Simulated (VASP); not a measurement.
## Zr2NF2: relaxation of the atoms with PBE+D3(BJ)

The system is Zr2NF2, a slab with vacuum.

```
Zr N F
1.0
     3.18660    0.00000    0.00000
    -1.59330    2.75967    0.00000
     0.00000    0.00000   34.00000
Zr N F
2 1 2
Direct
  0.33333 0.66667 0.53969
  0.66667 0.33333 0.46031
  0.00000 0.00000 0.50000
  0.00000 0.00000 0.58088
  0.00000 0.00000 0.41912
```

This cell differs from its parent crystal: biaxial strain +0.020.

```yaml
Program: VASP 6.6.1
Task: relaxation of the atoms
Functional: PBE
Dispersion: D3(BJ)
Potentials_or_basis: VASP PAW PBE potentials, release 64 (Zr_sv, N, F)
Cutoff: 520 eV
k_mesh: 15 × 15 × 1
Occupations: gaussian, width 0.1 eV
Spin: no spin polarisation
Dipole_correction: yes
Further_INCAR_settings: ALGO = Normal; EDIFF = 1e-07; IBRION = 2; EDIFFG = -0.01; NSW = 60
```

```json
{
  "Energy gained by relaxing": "1.3 meV/atom",
  "Ionic steps": "5",
  "Dispersion energy per atom": "-0.208 eV"
}
```

The path:
```csv
step,energy change (eV),largest force (eV/Å),pressure (GPa)
1,0.0000,0.1728,-1.40
2,-0.0033,0.1316,-1.30
3,-0.0062,0.0756,-1.07
4,-0.0061,0.0825,-1.04
5,-0.0064,0.0011,-1.05
```

Final structure:
```cif
data_structure
_symmetry_space_group_name_H-M 'P 1'
_symmetry_Int_Tables_number 1
_cell_length_a 3.1866
_cell_length_b 3.1866
_cell_length_c 34.0000
_cell_angle_alpha 90.000
_cell_angle_beta 90.000
_cell_angle_gamma 120.000
_cell_volume 299.00
loop_
_atom_site_label
_atom_site_type_symbol
_atom_site_fract_x
_atom_site_fract_y
_atom_site_fract_z
_atom_site_occupancy
Zr1 Zr 0.33333 0.66667 0.53928 1
Zr2 Zr 0.66667 0.33333 0.46072 1
N1 N 0.00000 0.00000 0.50000 1
F1 F 0.00000 0.00000 0.58004 1
F2 F 0.00000 0.00000 0.41996 1
```

Levels at points of the mesh, in eV from the Fermi level:
| k point | band 18 | band 19 | band 20 | band 21 | band 22 | band 23 | band 24 | band 25 |
| --- | --- | --- | --- | --- | --- | --- | --- | --- |
| (0.00, 0.00, 0.00) | -5.05 | -4.78 | -4.78 | -0.68 | 0.57 | 0.57 | 0.95 | 1.13 |

Run time: 21 min on 1 thread of Intel(R) Xeon(R) Platinum 8259CL CPU @ 2.50GHz (Skylake/Cascade Lake), with other jobs on the host, peak memory 0.55 GiB.

Caveat: the cell differs from its parent crystal (biaxial strain +0.020); an odd number of electrons without spin polarisation forces a metal; a magnetic or distorted state may lie lower.
